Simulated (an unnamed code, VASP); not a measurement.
**Y: VASP beside the unnamed code**

```
Y
1.0
     0.00000    3.23718    3.23718
     3.23718    0.00000    3.23718
     3.23718    3.23718    0.00000
Y
2
Cartesian
  -0.8093 -0.8093 -0.8093
  0.8093 0.8093 0.8093
```

Change from the starting cell: volume scaled by 0.76, PAW files.

Alike in both runs: task single point; functional PBE; k mesh 11 × 11 × 11; occupations fermi-dirac, width 0.1 eV; no spin polarisation.

|  | VASP | unnamed code |
| --- | --- | --- |
| version | VASP 6.6.1 | unnamed code |
| potentials or method | VASP PAW PBE potentials, release 64 (Y_sv) | PAW with the unnamed code's default frozen-core files, scalar-relativistic |
| plane-wave cutoff (eV) | 520 | 420 |
| valence electrons in the cell | 22 | 22 |

```tsv
	VASP	unnamed code	unnamed code less VASP
pressure (GPa)	3.8	3.7	-0.12
```

The functional is the same, so the differences come from potentials, cutoffs and numerics.

Time and hardware:

- unnamed code: 3.9 s of wall time on 1 thread of an Arm Neoverse V1, started by `dft run input.yaml --threads 1 --pin off --max-ram 2048MiB --backend cpu --events-out ev --progress --plain --runs-dir out`.

Each time is that of a single run on a shared host, so it is rough. A time includes anything else that the run computed. The unnamed code was a development build. These times show the scale of the cost.
